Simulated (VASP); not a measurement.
A run of VASP 6.6.1:

INCAR

```
SYSTEM = TiSi10N16
ALGO = Normal
EDIFF = 1E-6
ENCUT = 520
GGA = PE
GGA_COMPAT = .False.
ISIF = 2
ISMEAR = -1
LASPH = .True.
LCHARG = .True.
LELF = .True.
LREAL = .False.
LVHAR = .True.
LWAVE = .False.
NBANDS = 85
NELECT = 136.0
NELM = 120
PREC = Accurate
SIGMA = 0.01
```

File KPOINTS:

```
k-points
0
Gamma
  1 1 1
  0 0 0
```

File POSCAR:

```
TiSi10N16
1.0
    7.6633883300      0.0000000000      0.0000000000
   -3.8316941700      6.6366889800      0.0000000000
    0.0000000000      0.0000000000      5.8522780000
Si Ti N
10 1 16
Direct
    0.2289782949      0.8189984518      0.3831313208
    0.8287606032      0.5997214894      0.1253171842
    0.1769955448      0.3993342174      0.3778817411
    0.5926009472      0.7733942355      0.3758533002
    0.7755228071      0.1848796898      0.1253405939
    0.2290168545      0.8189565635      0.8675408106
    0.8187471341      0.5903115261      0.6253489667
    0.1770324675      0.3993039312      0.8729499863
    0.5925868066      0.7733740447      0.8748338681
    0.7650429703      0.1889421071      0.6253651997
    0.3946196272      0.2256647862      0.1254388462
    0.3342048304      0.6597187262      0.3706327690
    0.6887681054      0.3466924557      0.1251071805
    0.9636084759      0.6819716900      0.3755060850
    0.2927928726      0.9359662655      0.1253209434
    0.6743875409      0.7119554667      0.1253363220
    0.3136760543      0.2882877299      0.3782593718
    0.0325145818      0.3406359718      0.1253949317
    0.7084483742      0.0374296582      0.3737139623
    0.3342101930      0.6596848237      0.8800475644
    0.6806394078      0.3458034582      0.6251439183
    0.9636610647      0.6819609919      0.8751733940
    0.3002476740      0.9357491392      0.6253450366
    0.6766367542      0.7180664959      0.6253573395
    0.3137335613      0.2882764291      0.8725800449
    0.0302310289      0.3350661763      0.6254461938
    0.7085137737      0.0374124809      0.8770012293
```

Potentials or basis: VASP PAW PBE potentials, release 64 (Si, Ti_sv, N).

Command:

```bash
$ cat potpaw_PBE.64/Si/POTCAR potpaw_PBE.64/Ti_sv/POTCAR potpaw_PBE.64/N/POTCAR > POTCAR
$ mpirun -np 1 vasp_gam > vasp.out
```

Hardware: 1 thread of Intel Xeon 8481C, on a shared host.

Estimate the wall time of this run.

Run time: 79 s on 1 thread of Intel Xeon 8481C, with other jobs on the host, peak memory 0.39 GiB. Counts: scf iterations 19, k points 1.
